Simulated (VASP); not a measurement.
Al2C:

```
CELL_PARAMETERS angstrom
0.00000 2.40230 2.40230
2.40230 0.00000 2.40230
2.40230 2.40230 0.00000
ATOMIC_POSITIONS crystal
Al 0.25000 0.25000 0.25000
Al 0.00000 0.00000 0.00000
C 0.50000 0.50000 0.50000
```

The cell was generated, and may not be a known phase.

- Program: VASP 6.6.1
- Task: relaxation of cell and atoms
- Functional: PBE
- Potentials or basis: VASP PAW PBE potentials, release 64 (Al, C)
- Cutoff: 600 eV
- k mesh: 6 × 6 × 6
- Occupations: gaussian, width 0.1 eV
- Spin: no spin polarisation

At the start: pressure 102.6 GPa; volume 9.24 Å³/atom.

Task: Where does the relaxation end?

Result: Over 4 steps the energy falls by 1313.7 meV/atom and the volume is 15.39 Å³/atom (+66.5 %); space group F-43m (No. 216, to 0.1 Å) before and after.

Step by step:
```
step  energy change (eV)  largest force (eV/Å)  pressure (GPa)  volume (Å³)
   1              0.0000                0.0000          102.59        27.73
   2             -3.3091                0.0000          -12.86        58.90
   3             -3.9389                0.0000            1.19        45.34
   4             -3.9410                0.0000           -0.34        46.16
```

Final structure:
```
Al C
1.0
     0.00000    2.84720    2.84720
     2.84720    0.00000    2.84720
     2.84720    2.84720    0.00000
Al C
2 1
Direct
  0.25000 0.25000 0.25000
  0.00000 0.00000 0.00000
  0.50000 0.50000 0.50000
```

Caveat: the volume moved by over 15 % at a fixed basis, so the end points are rough.

Run time: the PBE cell relaxation behind this (3 atoms in its input) took 19 s (wall time) on one MPI rank of Intel Xeon 8481C. Command: `mpirun -np 1 vasp_std > vasp.out`. The host was shared with other jobs, which can slow a run.
